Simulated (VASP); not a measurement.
AlN: single point with PBE

The system is AlN.

```xyz
12
Lattice="4.4032 0.0000 0.0000 0.0000 2.2016 -2.2016 0.0000 6.3926 6.3926" Properties=species:S:1:pos:R:3 pbc="T T T"
Al    0.0000    1.6511    1.6511
Al    2.2016    3.8527    1.6511
Al    0.0000    3.8527    3.8527
Al    2.2016    6.0543    3.8527
Al    0.0000    6.0543    6.0543
Al    2.2016    1.6511   -0.5505
N     3.3024    2.7519    2.7519
N     1.1008    4.9535    2.7519
N     3.3024    4.9535    4.9535
N     1.1008    7.1550    4.9535
N     3.3024    0.5503    0.5503
N     1.1008    2.7519    0.5503
```

This cell differs from its parent crystal: the distance across one plane changed.

```
Program                : VASP 6.6.1
Task                   : single point
Functional             : PBE
Potentials or basis    : VASP PAW PBE potentials, release 64 (Al, N)
Cutoff                 : 520 eV
k mesh                 : 5 × 7 × 3
Occupations            : gaussian, width 0.05 eV
Spin                   : no spin polarisation
Dipole correction      : no
Further INCAR settings : ALGO = Normal; EDIFF = 1e-07; NBANDS = 36
```

```
Pressure               : 9.4 GPa
Largest force          : 4.818 eV/Å
Band gap on the k mesh : 3.16 eV
```

Forces in eV/Å, atoms in the order of the input:
```
Al   0.067  0.492  0.492
Al  -0.053  0.021  0.021
Al  -0.053 -0.021 -0.021
Al   0.067 -0.492 -0.492
Al   2.423 -2.945 -2.945
Al   2.423  2.945  2.945
N    0.007 -0.048 -0.048
N    0.007  0.048  0.048
N    0.041 -0.290 -0.290
N   -2.485 -2.898 -2.898
N   -2.485  2.898  2.898
N    0.041  0.290  0.290
```

Stress tensor (GPa, compression positive):
```
 9.09  0.00  0.00
 0.00  9.58 10.18
 0.00 10.18  9.58
```

Levels at points of the mesh, in eV from the valence-band top:
```
           k point  band 20  band 21  band 22  band 23  band 24  band 25  band 26  band 27  band 28  band 29
(0.00, 0.00, 0.00)    -0.55    -0.25    -0.23    -0.13     0.00     3.16     4.03     5.71     5.90     6.61
```

Wall time 83 s on 1 thread of Intel(R) Xeon(R) Platinum 8259CL CPU @ 2.50GHz (Skylake/Cascade Lake) (shared host), peak memory 0.26 GiB.

Caveat: the cell differs from its parent crystal (the distance across one plane changed); the cell stands under pressure; forces of over 1 eV/Å act on the atoms, so gaps and moduli don't describe the material at rest. A k mesh can miss the band edges.
